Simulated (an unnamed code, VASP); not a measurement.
**One calculation of MgZn3O4, two programs**

```
CELL_PARAMETERS angstrom
4.61300 0.00000 0.00000
0.00000 4.61300 0.00000
0.00000 0.00000 4.61300
ATOMIC_POSITIONS crystal
Mg 0.50000 0.50000 0.50000
Zn 0.50000 0.00000 0.00000
Zn 0.00000 0.00000 0.50000
Zn 0.00000 0.50000 0.00000
O 0.25168 0.74832 0.25168
O 0.25168 0.25168 0.74832
O 0.74832 0.74832 0.74832
O 0.74832 0.25168 0.25168
```

Alike in both runs: functional PBE; k mesh 6 × 6 × 6; occupations gaussian, width 0.02 eV; no spin polarisation.

The unnamed code relaxed the structure, and its values are those at the end. VASP's run is a single point on that final structure, the one shown.

|  | VASP | unnamed code |
| --- | --- | --- |
| version | VASP 6.6.1 | unnamed code |
| potentials or method | VASP PAW PBE potentials, release 64 (Mg_sv, Zn, O), cutoff 600 eV | scalar-relativistic, plane waves, PAW |
| valence electrons in the cell | 70 | 70 |

The unnamed code gave:

| Item | Value |
| --- | --- |
| gap on the k mesh at the Fermi level (eV) | 1.29 |
| least direct gap on the mesh (eV) | 1.29 |
| rms of the force components (eV/Å) | 0.001 |

**Question.** Which values does VASP return?

**Answer.** gap on the k mesh at the Fermi level (eV): 1.28; least direct gap on the mesh (eV): 1.28; rms of the force components (eV/Å): 0.009.

The functional is the same, so the differences come from potentials, cutoffs and numerics.

Noted on VASP's run: the cutoff is short for stress, so the pressure is rough.

Time and hardware:

|  | unnamed code | VASP |
| --- | --- | --- |
| wall time | 69 s | not given |
| run on | 1 thread | 1 core |
| processor | Intel Xeon at 2.5 GHz (Skylake/Cascade Lake) | Intel Xeon 6975P-C (Granite Rapids) |
| launch command | `dft run input.yaml --threads 1 --pin off --max-ram 2560MiB --backend cpu --events-out ev --progress --plain --runs-dir out` | `mpirun -np 1 vasp_std > vasp.out` |

Each run was timed once on a host shared with other jobs, which can slow it. The unnamed code's time covers its whole relaxation, of 4 steps. The unnamed code was a development build.
